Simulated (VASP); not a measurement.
# TaN (rocksalt type) (Fm-3m) in VASP: relaxation of cell and atoms with LDA

Aim: the relaxation of cell and atoms of TaN (rocksalt type) with LDA.

Everything below comes from runs of VASP 6.6.1. Logs are shortened: lines on timing, memory, paths and dates and some standing lists are left out, and cuts for length are marked.

## 1. The cell of the first run

It takes space group Fm-3m (No. 225, cubic). Conventional cell: a = 4.309 Å, b = 4.309 Å, c = 4.309 Å, α = 90.00°, β = 90.00°, γ = 90.00°. Within 2.9 Å of Ta (site symmetry m-3m) lie 6 N at 2.15 Å. Within 2.9 Å of N (site symmetry m-3m) lie 6 Ta at 2.15 Å.

## 2. Relaxation of cell and atoms, LDA

Input file INCAR:

```
SYSTEM = TaN
  PREC = Accurate
  ENCUT = 600
  EDIFF = 1E-7
  ISMEAR = -1
  SIGMA = 0.05
  LREAL = .FALSE.
  LASPH = .TRUE.
  NELM = 120
  ALGO = Normal
  ISIF = 3
  LWAVE = .FALSE.
  LCHARG = .FALSE.
  GGA = CA
  IBRION = 2
  NSW = 60
  EDIFFG = -0.005
  GGA_COMPAT = .FALSE.
  NELMIN = 4
```

Input file KPOINTS:

```
regular mesh
0
G
  15 15 15
  0 0 0
```

Input file POSCAR:

```
TaN
1.0
    0.0000000000      2.1544346900      2.1544346900
    2.1544346900      0.0000000000      2.1544346900
    2.1544346900      2.1544346900      0.0000000000
Ta N
1 1
Direct
    0.0000000000      0.0000000000      0.0000000000
    0.5000000000      0.5000000000      0.5000000000
```

Potentials or basis: VASP PAW LDA potentials, release 64 (Ta_pv, N).

Command:

```bash
cat potpaw_LDA.64/Ta_pv/POTCAR potpaw_LDA.64/N/POTCAR > POTCAR
mpirun -np 1 vasp_std > vasp.out
```

OUTCAR:

```text
SYSTEM = TaN
   PREC = Accurate
   ENCUT = 600
   EDIFF = 1E-7
   ISMEAR = -1
   LREAL = .FALSE.
   LASPH = .TRUE.
   NELM = 120
   ISIF = 3
   GGA = CA
   IBRION = 2
   NSW = 60
   EDIFFG = -0.005
   NELMIN = 4

 ion  position               nearest neighbor table
   1  0.000  0.000  0.000-   2 2.15   2 2.15   2 2.15   2 2.15   2 2.15   2 2.15
   2  0.500  0.500  0.500-   1 2.15   1 2.15   1 2.15   1 2.15   1 2.15   1 2.15

  LATTYP: Found a face centered cubic cell.
 ALAT       =     4.3088693800

  Lattice vectors:

 A1 = (   0.0000000000,   2.1544346900,   2.1544346900)
 A2 = (   2.1544346900,   0.0000000000,   2.1544346900)
 A3 = (   2.1544346900,   2.1544346900,   0.0000000000)

Analysis of symmetry for initial positions (statically):
=====================================================================
 Subroutine PRICEL returns:
 Original cell was already a primitive cell.

 Routine SETGRP: Setting up the symmetry group for a
 face centered cubic supercell.

 Subroutine GETGRP returns: Found 48 space group operations
 (whereof 48 operations were pure point group operations)
 out of a pool of 48 trial point group operations.

The static configuration has the point symmetry O_h .

Analysis of symmetry for dynamics (positions and initial velocities):
=====================================================================
 Subroutine PRICEL returns:
 Original cell was already a primitive cell.

 Routine SETGRP: Setting up the symmetry group for a
 face centered cubic supercell.

 Subroutine GETGRP returns: Found 48 space group operations
 (whereof 48 operations were pure point group operations)
 out of a pool of 48 trial point group operations.

The dynamic configuration has the point symmetry O_h .

 Subroutine INISYM returns: Found 48 space group operations
 (whereof 48 operations are pure point group operations),
 and found     1 'primitive' translations

----------------------------------------------------------------------------------------

                                     Primitive cell

  volume of cell :      20.0000

  direct lattice vectors                    reciprocal lattice vectors
     0.000000000  2.154434690  2.154434690    -0.232079442  0.232079442  0.232079442
     2.154434690  0.000000000  2.154434690     0.232079442 -0.232079442  0.232079442
     2.154434690  2.154434690  0.000000000     0.232079442  0.232079442 -0.232079442

  length of vectors
     3.046830758  3.046830758  3.046830758     0.401973384  0.401973384  0.401973384

  position of ions in fractional coordinates (direct lattice)
     0.000000000  0.000000000  0.000000000
     0.500000000  0.500000000  0.500000000

  ion indices of the primitive-cell ions
   primitive index   ion index
                 1           1
                 2           2

----------------------------------------------------------------------------------------

 KPOINTS: regular mesh

Automatic generation of k-mesh.
 Grid dimensions read from file:
 generate k-points for:   15   15   15

 Generating k-lattice:

  Cartesian coordinates                     Fractional coordinates (reciprocal lattice)
    -0.015471963  0.015471963  0.015471963     0.066666667  0.000000000  0.000000000
     0.015471963 -0.015471963  0.015471963     0.000000000  0.066666667  0.000000000
     0.015471963  0.015471963 -0.015471963     0.000000000  0.000000000  0.066666667

  Length of vectors
     0.026798226  0.026798226  0.026798226

  Shift w.r.t. Gamma in fractional coordinates (k-lattice)
     0.000000000  0.000000000  0.000000000

 Subroutine IBZKPT returns following result:
 ===========================================

 Found    120 irreducible k-points:

 Following reciprocal coordinates:
            Coordinates               Weight
  0.000000  0.000000  0.000000      1.000000
  0.066667  0.000000  0.000000      8.000000
  0.133333  0.000000  0.000000      8.000000
  0.200000  0.000000  0.000000      8.000000
  0.266667  0.000000  0.000000      8.000000
  0.333333  0.000000  0.000000      8.000000
[... 16 lines left out ...]
  0.133333  0.133333  0.000000      6.000000
  0.200000  0.133333  0.000000     24.000000
 [... further k-points ...]
   k-points           NKPTS =    120   k-points in BZ     NKDIM =    120   number of bands    NBANDS=     12
   number of dos      NEDOS =    301   number of ions     NIONS =      2
   total plane-waves  NPLWV =  13824
   dimension x,y,z NGX =    24 NGY =   24 NGZ =   24
   dimension x,y,z NGXF=    48 NGYF=   48 NGZF=   48
   ions per type =               1   1
   NGX,Y,Z   is equivalent  to a cutoff of  13.10, 13.10, 13.10 a.u.
   NGXF,Y,Z  is equivalent  to a cutoff of  26.19, 26.19, 26.19 a.u.
 SYSTEM =  TaN
   PREC   = accura    normal or accurate (medium, high low for compatibility)
   ISTART =      0    job   : 0-new  1-cont  2-samecut
   ICHARG =      2    charge: 1-file 2-atom 10-const
   ISPIN  =      1    spin polarized calculation?
   LNONCOLLINEAR =      F non collinear calculations
   LSORBIT =      F    spin-orbit coupling
   LASPH  =      T    aspherical Exc in radial PAW
   ENCUT  =  600.0 eV  44.10 Ry    6.64 a.u.   6.09  6.09  6.09*2*pi/ulx,y,z
   NELM   =    120;   NELMIN=  4; NELMDL= -5     # of ELM steps
   EDIFF  = 0.1E-06   stopping-criterion for ELM
   LREAL  =      F    real-space projection
   EDIFFG = -.5E-02   stopping-criterion for IOM
   NSW    =     60    number of steps for IOM
   IBRION =      2    ionic relax: 0-MD 1-quasi-New 2-CG
   NFREE  =      1    steps in history (QN), initial steepest desc. (CG)
   ISIF   =      3    stress and relaxation
   ISYM   =      2    0-nonsym 1-usesym 2-fastsym
   POTIM  = 0.5000    time-step for ionic-motion
   TEBEG  =    0.0;   TEEND  =   0.0 temperature during run
   PSTRESS=    0.0 pullay stress
   NELECT =      16.0000    total number of electrons
   NUPDOWN=      -1.0000    fix difference up-down
   EMIN   =  10.00;   EMAX   =-10.00  energy-range for DOS
   EFERMI =   0.00;   METHOD = LEGACY
   ISMEAR =    -1;   SIGMA  =   0.05  broadening in eV -4-tet -1-fermi 0-gaus
   EFERMI_NEDOS =   21; number of points for ismear=-14 and -15
   IALGO  =     38    algorithm
   IMIX   =      4    mixing-type and parameters
     AMIX     =   0.40;   BMIX     =  1.00
     AMIX_MAG =   1.60;   BMIX_MAG =  1.00
  volume/ion in A,a.u.               =      10.00        67.48
  Fermi-wavevector in a.u.,A,eV,Ry     =   1.519748  2.871907 31.424465  2.309633
  Thomas-Fermi vector in A             =   2.628692
   LORBIT       =      0    0 simple, 1 ext, 2 COOP (PROOUT), +10 PAW based schemes
   GGA     = CA    functional components
   LHFCALC =     F    Hartree Fock is set to
   AEXX    =    0.0000 exact exchange contribution
   IVDW    =     0    specifies the selected vdW correction
   LEPSILON=     F    determine dielectric tensor
   LRPA    =     F    only Hartree local field effects (RPA)
 conjugate gradient relaxation of ions
 non-spin polarized calculation
  energy-cutoff  :      600.00
  volume of cell :       20.00
 maximum number of plane-waves:       681
   NGX = 13   NGY = 13   NGZ = 13

--------------------------------------- Ionic step        1  -------------------------------------------

 number of electron      15.9999998 magnetization

 Free energy of the ion-electron system (eV)
  ---------------------------------------------------
  ext. energy  EPLUGINS =         0.00000000
  ---------------------------------------------------
  free energy    TOTEN  =       -24.13050038 eV

  energy without entropy =      -24.12546866  energy(sigma->0) =      -24.12798452

 E-fermi :  10.1106     XC(G=0): -13.9968

 val. band max:       10.0832710466   @ k =   0.2667   0.0667   0.0000
 cond. band min:      10.1290438767   @ k =   0.0000   0.0000   0.0000
 fundamental gap:      0.0457728300
 Fermi energy:        10.1106083927

 k-point     1 :       0.0000    0.0000    0.0000
  band No.  band energies     occupation
      1     -25.3266      2.00000
      2     -25.3266      2.00000
      3     -25.3266      2.00000
      4      -8.9949      2.00000
      5       6.1759      2.00000
      6       6.1759      2.00000
      7       6.1759      2.00000
      8       7.8076      2.00000
      9       7.8076      2.00000
     10       7.8076      2.00000
     11      10.1290      0.81771
     12      10.1290      0.81770

 k-point     2 :       0.0667    0.0000    0.0000
  band No.  band energies     occupation
      1     -25.3788      2.00000
      2     -25.3311      2.00000
      3     -25.3311      2.00000
      4      -8.8701      2.00000
      5       5.5762      2.00000
      6       5.7471      2.00000
      7       5.7471      2.00000
      8       8.0021      2.00000
      9       8.0021      2.00000
     10       8.0996      2.00000
     11      10.6217      0.00007
     12      10.6217      0.00007
[... 424 lines left out ...]
 POSITION                                       TOTAL-FORCE (eV/Angst)
 -----------------------------------------------------------------------------------
      0.00000      0.00000      0.00000         0.000000     -0.000000     -0.000000
      2.17867      2.17867      2.17867        -0.000000      0.000000      0.000000
 -----------------------------------------------------------------------------------
    total drift:                                0.000000     -0.000000     -0.000000

  FREE ENERGIE OF THE ION-ELECTRON SYSTEM (eV)
  ---------------------------------------------------
  free  energy   TOTEN  =       -24.1566865877 eV

  energy  without entropy=      -24.1513104606  energy(sigma->0) =      -24.15399852

--------------------------------------- Ionic step        4  -------------------------------------------

 number of electron      16.0000001 magnetization

 Free energy of the ion-electron system (eV)
  ---------------------------------------------------
  ext. energy  EPLUGINS =         0.00000000
  ---------------------------------------------------
  free energy    TOTEN  =       -24.15671319 eV

  energy without entropy =      -24.15134768  energy(sigma->0) =      -24.15403044

 E-fermi :   9.7220     XC(G=0): -13.8181

 val. band max:        9.6896674488   @ k =   0.2667   0.0667   0.0000
 cond. band min:       9.7340578648   @ k =   0.0000   0.0000   0.0000
 fundamental gap:      0.0443904160
 Fermi energy:         9.7219564638

 k-point     1 :       0.0000    0.0000    0.0000
  band No.  band energies     occupation
      1     -25.7755      2.00000
      2     -25.7755      2.00000
      3     -25.7755      2.00000
      4      -9.1121      2.00000
      5       5.8818      2.00000
      6       5.8818      2.00000
      7       5.8818      2.00000
      8       7.5171      2.00000
      9       7.5171      2.00000
     10       7.5171      2.00000
     11       9.7341      0.87957
     12       9.7341      0.87957

 k-point     2 :       0.0667    0.0000    0.0000
  band No.  band energies     occupation
      1     -25.8213      2.00000
      2     -25.7796      2.00000
      3     -25.7796      2.00000
      4      -8.9952      2.00000
      5       5.2973      2.00000
      6       5.4725      2.00000
      7       5.4725      2.00000
      8       7.7030      2.00000
      9       7.7030      2.00000
     10       7.7923      2.00000
     11      10.2048      0.00013
     12      10.2048      0.00013
[... 352 lines left out ...]
 POSITION                                       TOTAL-FORCE (eV/Angst)
 -----------------------------------------------------------------------------------
      0.00000      0.00000      0.00000        -0.000000     -0.000000     -0.000000
      2.17794      2.17794      2.17794         0.000000      0.000000      0.000000
 -----------------------------------------------------------------------------------
    total drift:                                0.000000     -0.000000     -0.000000

  FREE ENERGIE OF THE ION-ELECTRON SYSTEM (eV)
  ---------------------------------------------------
  free  energy   TOTEN  =       -24.1567131905 eV

  energy  without entropy=      -24.1513476800  energy(sigma->0) =      -24.15403044

 reached required accuracy - stopping structural energy minimisation
```

Run time: 61 s. Hardware: 1 thread of Intel Xeon 8481C, shared host; peak memory 0.17 GiB.

What came out:

* Free energy: -24.1567 eV
* Relaxed volume: 10.33 Å³/atom
* Relaxed cell: a = 3.080 Å, b = 3.080 Å, c = 3.080 Å, α = 60.00°, β = 60.00°, γ = 60.00°
* Space group after relaxing (to 0.1 Å): Fm-3m (No. 225)
* Energy gained by relaxing: 13.1 meV/atom
* Ionic steps: 4
* Pressure after relaxing: 0.0 GPa
* Band gap on the k mesh: zero (bands 8 and 9 overlap by 4.11 eV)

The path:
```
step  energy change (eV)  largest force (eV/Å)  pressure (GPa)  volume (Å³)
   1              0.0000                0.0000           13.09        20.00
   2              0.1311                0.0000          -25.98        22.46
   3             -0.0262                0.0000           -0.39        20.68
   4             -0.0262                0.0000           -0.04        20.66
```

Final structure:
```yaml
crystal:
  lattice:
    - [0.00000, 2.17794, 2.17794]
    - [2.17794, 0.00000, 2.17794]
    - [2.17794, 2.17794, 0.00000]
  atoms:
    - { symbol: Ta, position: [0.00000, 0.00000, 0.00000] }
    - { symbol: N, position: [0.50000, 0.50000, 0.50000] }
```

Levels at points of the mesh, in eV from the Fermi level:
```tsv
k point	band 5	band 6	band 7	band 8	band 9	band 10	band 11	band 12
(0.00, 0.00, 0.00)	-3.84	-3.84	-3.84	-2.20	-2.20	-2.20	0.01	0.01
```

Caveat: the highest band is partly filled, so the run has too few bands; spin-orbit coupling is left out, which moves the levels of the heavy elements.

The gap in the log of VASP goes by the Fermi energy; the results here count the filled bands.